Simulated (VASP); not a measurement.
Write the native input for VASP 6.6.1 that does the following.

```
Task                   : single point
Functional             : LDA
Potentials or basis    : VASP PAW LDA potentials, release 64 (Ti_sv)
Cutoff                 : 500 eV
k mesh                 : 6 × 6 × 6
Occupations            : gaussian, width 0.1 eV
Spin                   : no spin polarisation
Dipole correction      : no
Further INCAR settings : ALGO = Normal; EDIFF = 1e-06; NBANDS = 25
```

The structure of Ti lies in POSCAR:

```
Ti
1.0
    4.5673748306      0.0000000000      0.0000000000
   -2.2836874153      3.9554626319      0.0000000000
    0.0000000000      0.0000000000      2.8262442700
Ti
3
Direct
    0.0000000000      0.0000000000      0.0000000000
    0.3333333300      0.6666666700      0.5000000000
    0.6666666700      0.3333333300      0.5000000000
```

This isn't the form of Ti at room conditions, which is hcp.

The input as run:

INCAR

```
ALGO = Normal ; EDIFF = 1E-6
ENCUT = 500 ; GGA = CA
GGA_COMPAT = False ; ISIF = 2
ISMEAR = 0 ; LASPH = True
LCHARG = False ; LREAL = False
LWAVE = False ; NBANDS = 25
NELM = 120 ; PREC = Accurate
SIGMA = 0.1
```

KPOINTS

```
k-points
0
Gamma
  6 6 6
```

Potentials or basis: VASP PAW LDA potentials, release 64 (Ti_sv).

Launch:

```sh
$ cat potpaw_LDA.64/Ti_sv/POTCAR > POTCAR
$ mpirun -np 1 vasp_std > vasp.out
```

It gave:

The pressure is -8.0 GPa and the band gap on the k mesh is zero (bands 18 and 19 overlap by 0.18 eV).

Caveat: the k points lie up to 0.37 Å⁻¹ apart.

Run time: 38 s on 1 thread of Intel Xeon 8481C, with other jobs on the host, peak memory 0.16 GiB.
